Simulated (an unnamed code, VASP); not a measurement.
## InSe in VASP and in the unnamed code

```
In Se
1.0
     0.00000    2.96051    2.96051
     2.96051    0.00000    2.96051
     2.96051    2.96051    0.00000
In Se
1 1
Direct
  0.00000 0.00000 0.00000
  0.50000 0.50000 0.50000
```

Change from the starting cell: relaxed end of: species swapped into the TmP type (Fm-3m, No. 225).

Alike in both runs: task single point; functional PBE; k mesh 6 × 6 × 6; occupations gaussian, width 0.1 eV; no spin polarisation.

|  | VASP | unnamed code |
| --- | --- | --- |
| version | VASP 6.6.1 | unnamed code |
| potentials or method | VASP PAW PBE potentials, release 64 (In_d, Se) | scalar-relativistic, plane waves, PAW |
| plane-wave cutoff (eV) | 520 | 420 |
| valence electrons in the cell | 19 | 29 |

```tsv
	VASP	unnamed code	unnamed code less VASP
gap on the k mesh at the Fermi level (eV)	none	none	-
pressure (GPa)	0.5	0.5	-0.01
```

A gap of «none» marks a metal or a gap that the smearing closes. The functional is the same, so the differences come from potentials, cutoffs and numerics. VASP's potentials hold 19 valence electrons a cell and the unnamed code's 29, so a difference there can come from the potentials and not from the codes.

Cost of the runs:

- unnamed code: 6.2 s of wall time on 1 thread of an Intel Xeon Platinum 8259CL (Skylake/Cascade Lake), started by `dft run input.yaml --threads 1 --pin off --max-ram 3072MiB --backend cpu --events-out ev --progress --plain --runs-dir out`.

Each run was timed once on a host shared with other jobs, which can slow it. A time includes anything else that the run computed. The unnamed code was a development build. These times show the scale of the cost.
